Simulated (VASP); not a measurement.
A run of VASP 6.6.1 is set up as follows.

Contents of POSCAR:

```
Rh
1.0
    0.0000000000      1.8999481995      1.8999481995
    1.8999481995      0.0000000000      1.8999481995
    1.8999481995      1.8999481995      0.0000000000
Rh
1
Direct
    0.0000000000      0.0000000000      0.0000000000
```

Contents of INCAR.step1:

```
SYSTEM = Rh
PREC = Accurate
ENCUT = 550
ISMEAR = -1
SIGMA = 0.05
LREAL = .FALSE.
LASPH = .TRUE.
NELM = 120
NBANDS = 14
GGA = PE
ALGO = Normal
EDIFF = 1E-5
LWAVE = .TRUE.
LCHARG = .FALSE.
GGA_COMPAT = .FALSE.
```

File INCAR.step2:

```
SYSTEM = Rh
PREC = Accurate
ENCUT = 550
EDIFF = 1E-6
ISMEAR = -1
SIGMA = 0.05
LREAL = .FALSE.
LASPH = .TRUE.
NELM = 120
ALGO = Normal
ISIF = 2
LWAVE = .FALSE.
LCHARG = .FALSE.
METAGGA = R2SCAN
LMIXTAU = .TRUE.
NBANDS = 14
ISTART = 1
GGA_COMPAT = .FALSE.
```

Contents of KPOINTS:

```
Automatic mesh
0
G
  17 17 17
  0 0 0
```

Potentials or basis: VASP PAW PBE potentials, release 64 (Rh_pv).

Run with:

```console
$ cat potpaw_PBE.64/Rh_pv/POTCAR > POTCAR
$ cp INCAR.step1 INCAR
$ mpirun -np 1 vasp_std > vasp.out
$ cp INCAR.step2 INCAR
$ mpirun -np 1 vasp_std > vasp.out
```

(1) What does it give for the pressure?

(2) Predict the band gap on the k mesh.

## Answers

(1) 1.1 GPa.

(2) zero (an odd number of electrons rules out a gap without spin polarisation).

Caveat: an empty level that is flat over the whole mesh can mark a ghost state of the potentials, or a narrow d or f band; the PAW data sets were made with another functional, which shifts forces and pressure a little.

The r2SCAN single point behind this took 1.7 min of wall time on one MPI rank of Intel Xeon 8481C. The machine was shared with other jobs, which can slow a run.
